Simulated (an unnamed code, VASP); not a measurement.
# Two plane-wave programs on TiO2

```
Ti O
1.0
     2.51089   -2.67125   -0.02017
     2.51089    2.67125   -0.02017
    -2.47722    0.00000    4.81205
Ti O
2 4
Cartesian
  1.8916 2.0036 1.1828
  0.6530 -2.0036 3.5889
  -0.6054 -0.6679 3.1895
  3.1499 0.6679 1.5823
  1.9113 -0.6679 3.9883
  0.6332 0.6679 0.7834
```

Change from the starting cell: strain -0.0600 x Voigt [1, 0, 0, 0, 0, 0], atoms carried along.

Alike in both runs: task single point; functional r2SCAN; k mesh 6 × 6 × 6; occupations gaussian, width 0.05 eV; no spin polarisation.

```csv
,VASP,unnamed code
version,VASP 6.6.1,unnamed code
potentials or method,"VASP PAW PBE potentials, release 64 (Ti_sv, O)","scalar-relativistic, plane waves, PAW"
plane-wave cutoff (eV),520,500
valence electrons in the cell,48,48
```

```tsv
	VASP	unnamed code	unnamed code less VASP
gap on the k mesh at the Fermi level (eV)	2.73	2.71	-0.018
least direct gap on the mesh (eV)	2.99	2.97	-0.023
pressure (GPa)	17.3	15.9	-1.45
traceless stress, the component that is largest in VASP (GPa)	6.94	6.86	-0.082
rms of the force components (eV/Å)	0.058	0.066	+0.0074
```

VASP's potentials were made for PBE, not for r2SCAN. Atom by atom the forces differ by 0.007 eV/Å (rms over components).

How long it took:

|  | VASP | unnamed code |
| --- | --- | --- |
| wall time | not given | 34 s |
| run on | 1 core | 1 thread |
| processor | Intel Xeon 6975P-C (Granite Rapids) | Intel Xeon at 2.5 GHz (Skylake/Cascade Lake) |
| launch command | `mpirun -np 1 vasp_std > vasp.out` | `dft run input.yaml --threads 1 --pin off --max-ram 2560MiB --backend cpu --events-out ev --progress --plain --runs-dir out` |

Each time is that of a single run on a host shared with other jobs, which can slow it. A run may also have computed things that aren't shown. The unnamed code was a development build.
